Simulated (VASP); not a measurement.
Here is a VASP 6.6.1 calculation.

INCAR

```
PREC = Accurate
ENCUT = 520
EDIFF = 1E-6
ISMEAR = 0
SIGMA = 0.15
LREAL = False
LASPH = True
NELM = 80
ALGO = Fast
ISIF = 2
LWAVE = False
LCHARG = False
GGA = PS
NBANDS = 22
```

The input KPOINTS:

```
Automatic mesh
0
Gamma
  12 12 12
```

POSCAR

```
Bi
1.0
    2.3070946736      1.3320017308      3.9540000000
   -2.3070946736      1.3320017308      3.9540000000
    0.0000000000     -2.6640034616      3.9540000000
Bi
2
Direct
    0.2338900000      0.2338900000      0.2338900000
    0.7661100000      0.7661100000      0.7661100000
```

Potentials or basis: VASP PAW PBE potentials, release 64 (Bi_d).

The run is started by

```sh
$ cat potpaw_PBE.64/Bi_d/POTCAR > POTCAR
$ mpirun -np 1 vasp_std > vasp.out
```

Q: What does it give for the pressure?

A: -2.0 GPa.

Q: What does it give for the band gap on the k mesh?

A: Zero (bands 15 and 16 overlap by 0.18 eV).

Forces on the atoms (eV/Å):
```
Bi   0.000  0.000  0.024
Bi   0.000  0.000 -0.024
```

Caveat: the cell differs from its parent crystal (strain +0.015 along x and y, +0.000 along z); the PAW data sets were made with another functional, which shifts forces and pressure a little; spin-orbit coupling is left out, which moves the levels of the heavy elements.

The PBEsol single point behind this (2 atoms in its input) took 1.9 min of wall time on one MPI rank of Intel Xeon 6975P-C (Granite Rapids). The host was shared, so the time is rough.
